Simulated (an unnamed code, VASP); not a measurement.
**One calculation of Sb, two programs**

File INCAR:

```
SYSTEM = Sb
ALGO = Normal ; EDIFF = 1E-6
EDIFFG = -0.01 ; ENCUT = 600
GGA = RP ; IBRION = 2
ISIF = 3 ; ISMEAR = -1
IVDW = 12 ; LASPH = .TRUE.
LCHARG = .FALSE. ; LREAL = .FALSE.
LWAVE = .FALSE. ; NELM = 80
NSW = 60 ; PREC = Accurate
SIGMA = 0.05
```

The input KPOINTS:

```
k-points
0
G
  12 12 12
  0 0 0
```

Contents of POSCAR:

```
Sb
1.0
   -1.5765401831      1.5765401831      2.7119384313
    1.5765401831     -1.5765401831      2.7119384313
    1.5765401831      1.5765401831     -2.7119384313
Sb
1
Direct
    0.0000000000      0.0000000000      0.0000000000
```

The input input.yaml:

```yaml
crystal:
  lattice:
    - [-1.5765401831, 1.5765401831, 2.7119384313]
    - [1.5765401831, -1.5765401831, 2.7119384313]
    - [1.5765401831, 1.5765401831, -2.7119384313]
  atoms:
    - { symbol: Sb, position: [0.0, 0.0, 0.0] }
hamiltonian:
  xc: rpbe
  pseudopotentials: { kind: paw }
  dispersion: d3bj
kpoints:
  mp_grid: { grid: [12, 12, 12] }
scf:
  occupations: { method: fermi_dirac, width: 0.05 }
output:
  forces: true
  stress: true
  eigenvalues: true
  write_density: true
  write_potential: true
  elf: true
  volumetric_format: npy
relax:
  f_tol: 0.01
  max_steps: 40
  cell: { stress_tol: 0.05 }
```

Alike in both runs: task relaxation of cell and atoms; functional RPBE; dispersion D3(BJ); k mesh 12 × 12 × 12; occupations fermi-dirac, width 0.05 eV; no spin polarisation.

|  | VASP | unnamed code |
| --- | --- | --- |
| version | VASP 6.6.1 | unnamed code |
| potentials or method | VASP PAW PBE potentials, release 64 (Sb) | unnamed-code PAW |
| plane-wave cutoff (eV) | 600 | 420 |
| valence electrons in the cell | 5 | 15 |

|  | VASP | unnamed code | unnamed code less VASP |
| --- | --- | --- | --- |
| gap on the k mesh at the Fermi level, each at its own relaxed structure (eV) | none | none | - |
| relaxed volume (Å³/atom) | 19.96 | 19.96 | +0.003 |
| relaxed cell length with the largest relative difference (Å) | 3.045 | 3.045 | +0.0002 |

VASP's potentials were made for PBE, not for RPBE. A gap of «none» marks a metal or a gap that the smearing closes. VASP's potentials hold 5 valence electrons a cell and the unnamed code's 15, so a difference there can come from the potentials and not from the codes.

Neither program's run includes spin-orbit coupling. Noted on VASP's run: the volume moved by over 15 %. Noted on the unnamed code's run: the volume moved by over 15 %; the plane-wave basis is chosen anew once the cell has moved, so the energies of steps on either side of that aren't comparable.

Time and hardware:

|  | VASP | unnamed code |
| --- | --- | --- |
| wall time | not given | 48 s |
| run on | 1 core | 2 threads |
| processor | Intel Xeon 6975P-C (Granite Rapids) | Arm Neoverse N1 |
| launch command | `mpirun -np 1 vasp_std > vasp.out` | `dft run input.yaml --threads 2 --pin off --max-ram 5632MiB --backend cpu --events-out ev --progress --plain --runs-dir out` |

Each time is that of a single run on a shared host, so it is rough. The unnamed code's time covers its whole relaxation, of 18 steps. The unnamed code was a development build.
